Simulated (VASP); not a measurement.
Here is a VASP 6.6.1 calculation.

File INCAR:

```
PREC = Accurate
ENCUT = 520
EDIFF = 1E-6
ISMEAR = -1
SIGMA = 0.086
LREAL = F
LASPH = T
NELM = 60
ALGO = Normal
ISIF = 2
LWAVE = F
LCHARG = T
GGA = PS
LELF = T
LVHAR = T
NBANDS = 21
```

Contents of KPOINTS:

```
Automatic mesh
0
Gamma
  4 4 4
```

File POSCAR:

```
AlGaAs2
1.0
    1.8584258963      1.0729626915      6.2356433369
   -1.8584258963      1.0729626915      6.2356433369
    0.0000000000     -2.1459253830      6.2356433369
Al Ga As
1 1 2
Direct
    0.9878401159      0.0454780861     -0.0476102858
    0.5361468948      0.4553720841      0.4869735362
    0.1975594302      0.3085286114      0.2695222265
    0.7731810760      0.7166246106      0.7597463231
```

Potentials or basis: VASP PAW PBE potentials, release 64 (Al, Ga_d, As).

Launch:

```console
$ cat potpaw_PBE.64/Al/POTCAR potpaw_PBE.64/Ga_d/POTCAR potpaw_PBE.64/As/POTCAR > POTCAR
$ mpirun -np 1 vasp_std > vasp.out
```

**Question.** Predict the band gap on the k mesh.

**Answer.** Zero (bands 13 and 14 overlap by 1.29 eV).

**Question.** Predict the largest force.

**Answer.** 1.190 eV/Å.

**Question.** Estimate the pressure.

**Answer.** 2.9 GPa.

Stress tensor (GPa, compression positive):
```
 1.61 -1.66 -1.45
-1.66  5.01 -2.41
-1.45 -2.41  1.96
```

Caveat: the k points lie up to 0.50 Å⁻¹ apart, too coarse for converged energies and pressures of a metal; the atoms stand as in a frame of molecular dynamics; the PAW data sets were made with another functional, which shifts forces and pressure a little.

The PBEsol single point behind this (4 atoms in its input) took 3.7 min on one MPI rank of Intel Xeon 8259CL. The host was shared with other jobs.
